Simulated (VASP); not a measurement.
# NaCrF3 (Pm-3m) in VASP: single point with r2SCAN

Aim: the single point of NaCrF3 with r2SCAN.

All numbers are computed with VASP 6.6.1; they aren't measurements. Logs are shortened: lines on timing, memory, paths and dates and some standing lists are left out, and cuts for length are marked.

## (1) The cell of the first run

It takes space group Pm-3m (No. 221, cubic). Conventional cell: a = 4.210 Å, b = 4.210 Å, c = 4.210 Å, α = 90.00°, β = 90.00°, γ = 90.00°. Within 2.8 Å of Cr (site symmetry m-3m) lie 6 F at 2.11 Å. Within 2.8 Å of F (site symmetry 4/mmm) lie 2 Cr at 2.11 Å. Na (site symmetry m-3m) has 12 F at 2.98 Å and 8 Cr at 3.65 Å within 3.9 Å.

## (2) Single point, r2SCAN, collinear spin, ferromagnetic start

The input, POSCAR:

```
NaCrF3
1.0
    4.2103545400      0.0000000000      0.0000000000
    0.0000000000      4.2103545400      0.0000000000
    0.0000000000      0.0000000000      4.2103545400
Cr F Na
1 3 1
Direct
    0.0000000000      0.0000000000      0.0000000000
    0.5000000000      0.0000000000      0.0000000000
    0.0000000000      0.5000000000      0.0000000000
    0.0000000000      0.0000000000      0.5000000000
    0.5000000000      0.5000000000      0.5000000000
```

The input, INCAR.step1:

```
ALGO     = Normal         # electronic algorithm
EDIFF    = 1E-4           # SCF threshold, eV
ENCUT    = 520            # plane-wave cutoff, eV
GGA      = PE             # functional
ISMEAR   = 0              # smearing method
ISPIN    = 2              # spin polarisation
LASPH    = True           # aspherical terms in the spheres
LCHARG   = False          # write CHGCAR
LMAXMIX  = 4              # l up to which the mixer works
LREAL    = False          # projectors in reciprocal space
LWAVE    = True           # write WAVECAR
MAGMOM   = 4 0 0 0 0      # initial moments
NBANDS   = 32             # bands
NELM     = 150            # most SCF steps
PREC     = Accurate       # precision mode
SIGMA    = 0.0172         # smearing width, eV
```

The input, INCAR.step2:

```
ALGO     = Normal         # electronic algorithm
EDIFF    = 1E-6           # SCF threshold, eV
ENCUT    = 520            # plane-wave cutoff, eV
ISIF     = 2              # what is computed and relaxed
ISMEAR   = 0              # smearing method
ISPIN    = 2              # spin polarisation
ISTART   = 1            
LASPH    = True           # aspherical terms in the spheres
LCHARG   = False          # write CHGCAR
LMAXMIX  = 4              # l up to which the mixer works
LMIXTAU  = True         
LORBIT   = 11             # projections on sites
LREAL    = False          # projectors in reciprocal space
LWAVE    = False          # write WAVECAR
MAGMOM   = 4 0 0 0 0      # initial moments
METAGGA  = R2SCAN         # meta-GGA
NBANDS   = 32             # bands
NELM     = 150            # most SCF steps
PREC     = Accurate       # precision mode
SIGMA    = 0.0172         # smearing width, eV
```

The input, KPOINTS:

```
k-points
0
Gamma
  6 6 6
```

Potentials or basis: VASP PAW PBE potentials, release 64 (Cr_pv, F, Na_pv).

Command:

```sh
cat potpaw_PBE.64/Cr_pv/POTCAR potpaw_PBE.64/F/POTCAR potpaw_PBE.64/Na_pv/POTCAR > POTCAR
cp INCAR.step1 INCAR
mpirun -np 1 vasp_std > vasp.out
cp INCAR.step2 INCAR
mpirun -np 1 vasp_std > vasp.out
```

OUTCAR:

```text
EDIFF = 1E-6
   ENCUT = 520
   ISIF = 2
   ISMEAR = 0
   ISPIN = 2
   ISTART = 1
   LASPH = True
   LORBIT = 11
   LREAL = False
   METAGGA = R2SCAN
   NELM = 150
   PREC = Accurate

 ion  position               nearest neighbor table
   1  0.000  0.000  0.000-   2 2.11   3 2.11   4 2.11   4 2.11   3 2.11   2 2.11
   2  0.500  0.000  0.000-   1 2.11   1 2.11
   3  0.000  0.500  0.000-   1 2.11   1 2.11
   4  0.000  0.000  0.500-   1 2.11   1 2.11
   5  0.500  0.500  0.500-

  LATTYP: Found a simple cubic cell.
 ALAT       =     4.2103545400

  Lattice vectors:

 A1 = (   4.2103545400,   0.0000000000,   0.0000000000)
 A2 = (   0.0000000000,   4.2103545400,   0.0000000000)
 A3 = (   0.0000000000,   0.0000000000,   4.2103545400)

Analysis of symmetry for initial positions (statically):
=====================================================================
 Subroutine PRICEL returns:
 Original cell was already a primitive cell.

 Routine SETGRP: Setting up the symmetry group for a
 simple cubic supercell.

 Subroutine GETGRP returns: Found 48 space group operations
 (whereof 48 operations were pure point group operations)
 out of a pool of 48 trial point group operations.

The static configuration has the point symmetry O_h .

Analysis of symmetry for dynamics (positions and initial velocities):
=====================================================================
 Subroutine PRICEL returns:
 Original cell was already a primitive cell.

 Routine SETGRP: Setting up the symmetry group for a
 simple cubic supercell.

 Subroutine GETGRP returns: Found 48 space group operations
 (whereof 48 operations were pure point group operations)
 out of a pool of 48 trial point group operations.

The dynamic configuration has the point symmetry O_h .

Analysis of structural, dynamic, and magnetic symmetry:
=====================================================================
 Subroutine PRICEL returns:
 Original cell was already a primitive cell.

 Routine SETGRP: Setting up the symmetry group for a
 simple cubic supercell.

 Subroutine GETGRP returns: Found 48 space group operations
 (whereof 48 operations were pure point group operations)
 out of a pool of 48 trial point group operations.

The overall configuration has the point symmetry O_h .

 Subroutine INISYM returns: Found 48 space group operations
 (whereof 48 operations are pure point group operations),
 and found     1 'primitive' translations

----------------------------------------------------------------------------------------

                                     Primitive cell

  volume of cell :      74.6373

  direct lattice vectors                    reciprocal lattice vectors
     4.210354540  0.000000000  0.000000000     0.237509690  0.000000000  0.000000000
     0.000000000  4.210354540  0.000000000     0.000000000  0.237509690  0.000000000
     0.000000000  0.000000000  4.210354540     0.000000000  0.000000000  0.237509690

  length of vectors
     4.210354540  4.210354540  4.210354540     0.237509690  0.237509690  0.237509690

  position of ions in fractional coordinates (direct lattice)
     0.000000000  0.000000000  0.000000000
     0.500000000  0.000000000  0.000000000
     0.000000000  0.500000000  0.000000000
     0.000000000  0.000000000  0.500000000
     0.500000000  0.500000000  0.500000000

  ion indices of the primitive-cell ions
   primitive index   ion index
                 1           1
                 2           2
                 3           3
                 4           4
                 5           5

----------------------------------------------------------------------------------------

 KPOINTS: k-points

Automatic generation of k-mesh.
 Grid dimensions read from file:
 generate k-points for:    6    6    6

 Generating k-lattice:

  Cartesian coordinates                     Fractional coordinates (reciprocal lattice)
     0.039584948  0.000000000  0.000000000     0.166666667  0.000000000  0.000000000
     0.000000000  0.039584948  0.000000000     0.000000000  0.166666667  0.000000000
     0.000000000  0.000000000  0.039584948     0.000000000  0.000000000  0.166666667

  Length of vectors
     0.039584948  0.039584948  0.039584948

  Shift w.r.t. Gamma in fractional coordinates (k-lattice)
     0.000000000  0.000000000  0.000000000

 Subroutine IBZKPT returns following result:
 ===========================================

 Found     20 irreducible k-points:

 Following reciprocal coordinates:
            Coordinates               Weight
  0.000000  0.000000  0.000000      1.000000
  0.166667  0.000000  0.000000      6.000000
  0.333333  0.000000  0.000000      6.000000
  0.500000  0.000000  0.000000      3.000000
  0.166667  0.166667  0.000000     12.000000
  0.333333  0.166667  0.000000     24.000000
[... 12 lines left out ...]
  0.500000  0.500000  0.333333      6.000000
  0.500000  0.500000  0.500000      1.000000
   k-points           NKPTS =     20   k-points in BZ     NKDIM =     20   number of bands    NBANDS=     32
   number of dos      NEDOS =    301   number of ions     NIONS =      5
   total plane-waves  NPLWV =  32768
   dimension x,y,z NGX =    32 NGY =   32 NGZ =   32
   dimension x,y,z NGXF=    64 NGYF=   64 NGZF=   64
   ions per type =               1   3   1
   NGX,Y,Z   is equivalent  to a cutoff of  12.64, 12.64, 12.64 a.u.
   NGXF,Y,Z  is equivalent  to a cutoff of  25.27, 25.27, 25.27 a.u.
 SYSTEM =  unknown system
   PREC   = accura    normal or accurate (medium, high low for compatibility)
   ISTART =      1    job   : 0-new  1-cont  2-samecut
   ICHARG =      0    charge: 1-file 2-atom 10-const
   ISPIN  =      2    spin polarized calculation?
   LNONCOLLINEAR =      F non collinear calculations
   LSORBIT =      F    spin-orbit coupling
   LASPH  =      T    aspherical Exc in radial PAW
   ENCUT  =  520.0 eV  38.22 Ry    6.18 a.u.   7.83  7.83  7.83*2*pi/ulx,y,z
   NELM   =    150;   NELMIN=  2; NELMDL=  0     # of ELM steps
   EDIFF  = 0.1E-05   stopping-criterion for ELM
   LREAL  =      F    real-space projection
   EDIFFG = 0.1E-04   stopping-criterion for IOM
   NSW    =      0    number of steps for IOM
   IBRION =     -1    ionic relax: 0-MD 1-quasi-New 2-CG
   NFREE  =      0    steps in history (QN), initial steepest desc. (CG)
   ISIF   =      2    stress and relaxation
   ISYM   =      2    0-nonsym 1-usesym 2-fastsym
   POTIM  = 0.5000    time-step for ionic-motion
   TEBEG  =    0.0;   TEEND  =   0.0 temperature during run
   PSTRESS=    0.0 pullay stress
   NELECT =      40.0000    total number of electrons
   NUPDOWN=      -1.0000    fix difference up-down
   EMIN   =  10.00;   EMAX   =-10.00  energy-range for DOS
   EFERMI =   0.00;   METHOD = LEGACY
   ISMEAR =     0;   SIGMA  =   0.02  broadening in eV -4-tet -1-fermi 0-gaus
   EFERMI_NEDOS =   21; number of points for ismear=-14 and -15
   IALGO  =     38    algorithm
   IMIX   =      4    mixing-type and parameters
     AMIX     =   0.40;   BMIX     =  1.00
     AMIX_MAG =   1.60;   BMIX_MAG =  1.00
  volume/ion in A,a.u.               =      14.93       100.74
  Fermi-wavevector in a.u.,A,eV,Ry     =   1.329769  2.512899 24.058981  1.768285
  Thomas-Fermi vector in A             =   2.458906
   LORBIT       =     11    0 simple, 1 ext, 2 COOP (PROOUT), +10 PAW based schemes
   METAGGA = R2SCAN    functional components
   LHFCALC =     F    Hartree Fock is set to
   AEXX    =    0.0000 exact exchange contribution
   IVDW    =     0    specifies the selected vdW correction
   LEPSILON=     F    determine dielectric tensor
   LRPA    =     F    only Hartree local field effects (RPA)
 spin polarized calculation
 Gauss-broadening in eV      SIGMA  =   0.02
  energy-cutoff  :      520.00
  volume of cell :       74.64
 maximum number of plane-waves:      2040
 NGX is ok and might be reduce to    32

 number of electron      39.9999988 magnetization       4.0000001

 Free energy of the ion-electron system (eV)
  ---------------------------------------------------
  ext. energy  EPLUGINS =         0.00000000
  ---------------------------------------------------
  free energy    TOTEN  =       -41.26825058 eV

  energy without entropy =      -41.26811965  energy(sigma->0) =      -41.26818512

 E-fermi :   3.5619     XC(G=0):  -9.2674

 val. band max:        3.5410957488   @ k =   0.5000   0.3333   0.1667
 cond. band min:       3.5918635540   @ k =   0.5000   0.5000   0.1667
 fundamental gap:      0.0507678052
 Fermi energy:         3.5619249499

 spin component 1

 k-point     1 :       0.0000    0.0000    0.0000
  band No.  band energies     occupation
      1     -43.0804      1.00000
      2     -43.0804      1.00000
      3     -43.0804      1.00000
      4     -23.6235      1.00000
      5     -23.6235      1.00000
      6     -23.6235      1.00000
[... 689 lines left out ...]
     31      10.3673      0.00000
     32      12.1956      0.00000
 Fermi energy:         3.5619249499

 spin component 2

 k-point     1 :       0.0000    0.0000    0.0000
  band No.  band energies     occupation
      1     -38.1099      1.00000
      2     -38.1099      1.00000
      3     -38.1099      1.00000
      4     -23.6224      1.00000
      5     -23.6224      1.00000
      6     -23.6224      1.00000
[... 689 lines left out ...]
     31      11.2187      0.00000
     32      13.8597      0.00000

------------------------ aborting loop because EDIFF is reached ----------------------------------------

  FORCE on cell =-STRESS in cart. coord.  units (eV):
  Direction    XX          YY          ZZ          XY          YZ          ZX
  --------------------------------------------------------------------------------------
  -------------------------------------------------------------------------------------
  Total       -2.8069026     -2.8069026     -2.8069026      0.0000000      0.0000000     -0.0000000
  in kB      -60.2534497    -60.2534497    -60.2534497      0.0000000      0.0000000     -0.0000000
  external PRESSURE =     -60.2534497 kB  Pullay stress =       0.0000000 kB

 VOLUME and BASIS-vectors are now :
 -----------------------------------------------------------------------------
  energy-cutoff  :      520.00
  volume of cell :       74.64
      direct lattice vectors                 reciprocal lattice vectors
     4.210354540  0.000000000  0.000000000     0.237509690  0.000000000  0.000000000
     0.000000000  4.210354540  0.000000000     0.000000000  0.237509690  0.000000000
     0.000000000  0.000000000  4.210354540     0.000000000  0.000000000  0.237509690

 POSITION                                       TOTAL-FORCE (eV/Angst)
 -----------------------------------------------------------------------------------
      0.00000      0.00000      0.00000         0.000000      0.000000      0.000000
      2.10518      0.00000      0.00000         0.000000      0.000000      0.000000
      0.00000      2.10518      0.00000         0.000000      0.000000      0.000000
      0.00000      0.00000      2.10518         0.000000      0.000000      0.000000
      2.10518      2.10518      2.10518         0.000000      0.000000      0.000000
 -----------------------------------------------------------------------------------
    total drift:                                0.000000      0.000000     -0.000000

  FREE ENERGIE OF THE ION-ELECTRON SYSTEM (eV)
  ---------------------------------------------------
  free  energy   TOTEN  =       -41.2682505804 eV

  energy  without entropy=      -41.2681196550  energy(sigma->0) =      -41.26818512

 total charge

# of ion       s       p       d       tot
------------------------------------------
    1        0.193   6.144   4.114  10.452
    2        1.737   4.374   0.000   6.111
    3        1.737   4.374   0.000   6.111
    4        1.737   4.374   0.000   6.111
    5        0.010   5.957   0.000   5.967
--------------------------------------------------
tot          5.414  25.224   4.114  34.752

 magnetization (x)

# of ion       s       p       d       tot
------------------------------------------
    1        0.029   0.019   3.710   3.758
    2        0.005   0.005   0.000   0.010
    3        0.005   0.005   0.000   0.010
    4        0.005   0.005   0.000   0.010
    5        0.001   0.000   0.000   0.001
--------------------------------------------------
tot          0.045   0.035   3.710   3.790
```

Wall time 2.9 min (1 thread of Intel Xeon Platinum 8275CL at 3.00GHz (Skylake/Cascade Lake), shared host); peak memory 0.26 GiB.

Results:

| Quantity | Value |
| --- | --- |
| Free energy | -41.2683 eV |
| Pressure | -6.0 GPa |
| Band gap on the k mesh | zero (filled and empty bands overlap) |
| Net moment | 4.00 μB per cell |
| Site moments | Cr +3.76; F +0.01; Na +0.00 μB |
| Valence electrons inside the program's atomic spheres | Cr 10.45; F 6.11; Na 5.97 |

Levels at points of the mesh, in eV from the Fermi level:
Spin up:
| k point | band 18 | band 19 | band 20 | band 21 | band 22 | band 23 | band 24 | band 25 | band 26 | band 27 |
| --- | --- | --- | --- | --- | --- | --- | --- | --- | --- | --- |
| (0.00, 0.00, 0.00) | -6.47 | -2.33 | -2.33 | -2.33 | -0.76 | -0.76 | -0.05 | 1.68 | 7.12 | 7.46 |
| (0.50, 0.00, 0.00) | -6.51 | -2.31 | -1.81 | -1.81 | -0.75 | 0.07 | 1.67 | 2.67 | 3.28 | 8.62 |
| (0.50, 0.50, 0.00) | -6.12 | -1.80 | -1.80 | -1.47 | -0.38 | 1.17 | 1.68 | 4.35 | 4.75 | 4.75 |
| (0.50, 0.50, 0.50) | -6.11 | -1.47 | -1.47 | -1.47 | 1.17 | 1.17 | 1.68 | 4.38 | 6.61 | 6.61 |
Spin down:
```csv
k point,band 15,band 16,band 17,band 18,band 19,band 20,band 21,band 22
"(0.00, 0.00, 0.00)",-6.50,-6.43,-6.43,-6.43,0.33,2.56,2.56,2.56
"(0.50, 0.00, 0.00)",-6.85,-6.63,-6.46,-6.46,2.61,2.84,2.88,3.03
"(0.50, 0.50, 0.00)",-6.88,-6.84,-6.84,-6.02,3.09,3.09,3.24,3.31
"(0.50, 0.50, 0.50)",-7.77,-6.01,-6.01,-6.01,3.47,3.47,3.47,4.50
```

Caveat: the cell stands under tension; the PAW data sets were made with another functional, which shifts forces and pressure a little; a cell with one magnetic atom can't hold antiferromagnetic order, which such compounds often take; semilocal functionals often make such compounds metallic where correlation or magnetic order opens a gap, which also shifts bond lengths. With open d or f shells a metallic result of r2SCAN can be an artefact of self-interaction; +U or a hybrid may open a gap.

The gap in the log of VASP goes by the Fermi energy; the results here count the filled bands.